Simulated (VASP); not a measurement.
Crystal: BaH4.

```xyz
5
Lattice="3.7841 -2.2821 -0.0011 3.7841 2.2821 -0.0011 -2.3625 0.0000 3.7212" Properties=species:S:1:pos:R:3 pbc="T T T"
Ba   -1.1813    0.0000    1.8606
H     3.8172    0.0000    2.8263
H     1.3886    0.0000    0.8927
H     1.7885    0.0000    3.6030
H     3.4173    0.0000    0.1160
```

Base run:

```yaml
Program: VASP 6.6.1
Functional: PBE
Potentials_or_basis: VASP PAW PBE potentials, release 64 (Ba_sv, H)
Cutoff: 500 eV
k_mesh: 6 × 6 × 6
Occupations: gaussian, width 0.02 eV
Spin: no spin polarisation
```

Its results: band gap on the k mesh 2.45 eV (least direct gap 2.86 eV); pressure 0.4 GPa; largest force 0.013 eV/Å.

Problem. The run is repeated on the same cell with these changes: functional from PBE to RPBE; k mesh from 6 × 6 × 6 to 8 × 8 × 8. What comes out?

Solution. Band gap on the k mesh 2.60 eV (least direct gap 3.01 eV); pressure 1.9 GPa; largest force 0.293 eV/Å.

Several settings changed at once.

Caveats: spin-orbit coupling is left out, which moves the levels of the heavy elements; the PAW data sets were made with another functional, which shifts forces and pressure a little (at least some runs).

A k mesh can miss the band edges.

Wall-clock times with 5 atoms in the input: PBE single point, 45 s on one MPI rank of Intel Xeon 8481C; RPBE single point, 97 s on one MPI rank of Intel Xeon Platinum 8375C (Ice Lake). Launch command: `mpirun -np 1 vasp_std > vasp.out`. The times give a sense of scale, and aren't a controlled comparison. The hosts were shared with other jobs.
